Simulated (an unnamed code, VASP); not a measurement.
**Mg2Si: VASP beside the unnamed code**

```xyz
3
Lattice="0.0000 3.1690 3.1690 3.1690 0.0000 3.1690 3.1690 3.1690 0.0000" Properties=species:S:1:pos:R:3 pbc="T T T"
Mg    1.5845    1.5845    1.5845
Mg    4.7535    4.7535    4.7535
Si    0.0000    0.0000    0.0000
```

Alike in both runs: task single point; functional HSE06; k mesh 4 × 4 × 4; no spin polarisation.

```csv
,VASP,unnamed code
version,VASP 6.6.1,unnamed code
potentials or method,"VASP PAW PBE potentials, release 64 (Mg, Si)","plane waves, PAW"
plane-wave cutoff (eV),520,420
occupations,"gaussian, width 0.01 eV",fixed
valence electrons in the cell,8,24
```

```tsv
	VASP	unnamed code	unnamed code less VASP
gap on the k mesh at the Fermi level (eV)	0.57	0.57	-0.002
pressure (GPa)	-0.2	0.0	+0.23
```

VASP's potentials hold 8 valence electrons a cell and the unnamed code's 24, so a difference there can come from the potentials and not from the codes. The unnamed code's warnings: stress exchange threshold loose, stress scf threshold loose.

The k mesh is coarse, so the values compare programs but aren't converged.

Run times:

|  | VASP | unnamed code |
| --- | --- | --- |
| wall time | not given | 3.5 s |
| run on | 1 core | 4 threads |
| processor | Intel Xeon 8259CL | Arm Neoverse V2 |
| launch command | `mpirun -np 1 vasp_std > vasp.out` | `dft run input.yaml --threads 4 --pin off --max-ram 5529MiB --backend cpu --events-out ev --progress --plain --runs-dir out` |

Each time is that of a single run on a shared host, so it is rough. A time includes anything else that the run computed. The unnamed code was a development build.
